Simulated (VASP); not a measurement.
The system is Sc2W.

```
Sc W
1.0
     4.94004    0.00000    0.00000
    -2.47002    4.27820    0.00000
     0.00000    0.00000    6.05649
Sc W
4 2
Cartesian
  0.0000 0.0000 4.5424
  0.0000 0.0000 1.5141
  0.0000 2.8521 0.0000
  2.4700 1.4261 0.0000
  0.0000 2.8521 3.0282
  2.4700 1.4261 3.0282
```

```yaml
Program: VASP 6.6.1
Task: relaxation of cell and atoms
Functional: PBE
Potentials_or_basis: VASP PAW PBE potentials, release 64 (Sc_sv, W_sv)
Cutoff: 600 eV
k_mesh: 6 × 6 × 4
Occupations: gaussian, width 0.1 eV
Spin: no spin polarisation
```

At the start: pressure -6.0 GPa; volume 21.33 Å³/atom.

Question: Where does the relaxation end?

Answer: Over 7 steps the energy falls by 45.4 meV/atom and the volume is 20.14 Å³/atom (-5.6 %); space group P6/mmm (No. 191, to 0.1 Å) before and after.

Step by step:
```csv
step,energy change (eV),largest force (eV/Å),pressure (GPa),volume (Å³)
1,0.0000,1.0712,-5.97,128.00
2,-0.1198,0.1923,7.02,113.79
3,-0.2363,0.6011,0.97,119.33
4,-0.2684,0.2142,0.23,120.41
5,-0.2707,0.0890,0.00,120.78
6,-0.2707,0.0785,-0.01,120.81
7,-0.2726,0.0215,-0.05,120.84
```

Final structure:
```
Sc W
1.0
     4.79675    0.00000    0.00000
    -2.39837    4.15411    0.00000
     0.00000    0.00000    6.06458
Sc W
4 2
Direct
  0.00000 0.00000 0.73726
  0.00000 0.00000 0.26274
  0.33333 0.66667 0.00000
  0.66667 0.33333 0.00000
  0.33333 0.66667 0.50000
  0.66667 0.33333 0.50000
```

Timing: the PBE cell relaxation behind this (6 atoms in its input) took 29 min on one MPI rank of AMD EPYC 9755. The command was `mpirun -np 1 vasp_std > vasp.out`. The host was shared with other jobs.
